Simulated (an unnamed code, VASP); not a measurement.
# SnSe in VASP and in the unnamed code

```
Sn Se
1.0
     0.00000    3.01000    3.01000
     3.01000    0.00000    3.01000
     3.01000    3.01000    0.00000
Sn Se
1 1
Direct
  0.00000 0.00000 0.00000
  0.50000 0.50000 0.50000
```

Alike in both runs: task single point; functional PBE0; k mesh 4 × 4 × 4; occupations gaussian, width 0.05 eV; no spin polarisation.

|  | VASP | unnamed code |
| --- | --- | --- |
| version | VASP 6.6.1 | unnamed code |
| potentials or method | VASP PAW PBE potentials, release 64 (Sn_d, Se) | scalar-relativistic, plane waves, PAW |
| plane-wave cutoff (eV) | 520 | 420 |
| valence electrons in the cell | 20 | 30 |

```csv
,VASP,unnamed code,unnamed code less VASP
gap on the k mesh at the Fermi level (eV),1.05,0.92,-0.134
least direct gap on the mesh (eV),1.05,0.92,-0.134
pressure (GPa),-2.0,-1.8,+0.21
```

VASP's potentials hold 20 valence electrons a cell and the unnamed code's 30, so a difference there can come from the potentials and not from the codes. The unnamed code's warnings: stress exchange threshold loose, stress scf threshold loose.

The k mesh is coarse, so the values compare programs but aren't converged.

Run times:

- unnamed code: 6.5 s of wall time on 4 threads of an Arm Neoverse V1, started by `dft run input.yaml --threads 4 --pin off --max-ram 8192MiB --backend cpu --events-out ev --progress --plain --runs-dir out`.

Each run was timed once on a shared host, so it is rough. A time includes anything else that the run computed. The unnamed code was a development build. These times show the scale of the cost.
